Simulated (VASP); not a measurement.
Set up this calculation in VASP 6.6.1, as the native input.

| Quantity | Value |
| --- | --- |
| Task | single point |
| Functional | PBE |
| Potentials or basis | VASP PAW PBE potentials, release 64 (K_sv, Rb_sv, F) |
| Cutoff | 520 eV |
| k mesh | 6 × 6 × 6 |
| Occupations | gaussian, width 0.01 eV |
| Spin | no spin polarisation |
| Dipole correction | no |
| Further INCAR settings | ALGO = Normal; EDIFF = 1e-06; NBANDS = 24 |

The structure of KRbF2 lies in POSCAR:

```
KRbF2
1.0
    1.9917826726      1.1499562622      6.5207828203
   -1.9917826726      1.1499562622      6.5207828203
    0.0000000000     -2.2999125244      6.5207828203
K Rb F
1 1 2
Direct
    1.0000000000      0.0000000000      0.0000000000
    0.5000000000      0.5000000000      0.5000000000
    0.2543184339      0.2543184339      0.2543184339
    0.7456815661      0.7456815661      0.7456815661
```

These files were run (other wordings do the same):

INCAR

```
  PREC = Accurate
  ENCUT = 520
  EDIFF = 1E-6
  ISMEAR = 0
  SIGMA = 0.01
  LREAL = F
  LASPH = T
  NELM = 80
  ALGO = Normal
  ISIF = 2
  LWAVE = F
  LCHARG = F
  GGA = PE
  NBANDS = 24
```

KPOINTS

```
Automatic mesh
0
Gamma
  6 6 6
```

Potentials or basis: VASP PAW PBE potentials, release 64 (K_sv, Rb_sv, F).

Run with:

```bash
$ cat potpaw_PBE.64/K_sv/POTCAR potpaw_PBE.64/Rb_sv/POTCAR potpaw_PBE.64/F/POTCAR > POTCAR
$ mpirun -np 1 vasp_std > vasp.out
```

It gave:

```yaml
Pressure: -0.7 GPa
Largest_force: 0.014 eV/Å
Band_gap_on_the_k_mesh: 5.57 eV
```

Run time: 4.7 min on 1 thread of Intel(R) Xeon(R) Platinum 8488C (Sapphire Rapids), on a shared host, peak memory 0.39 GiB.
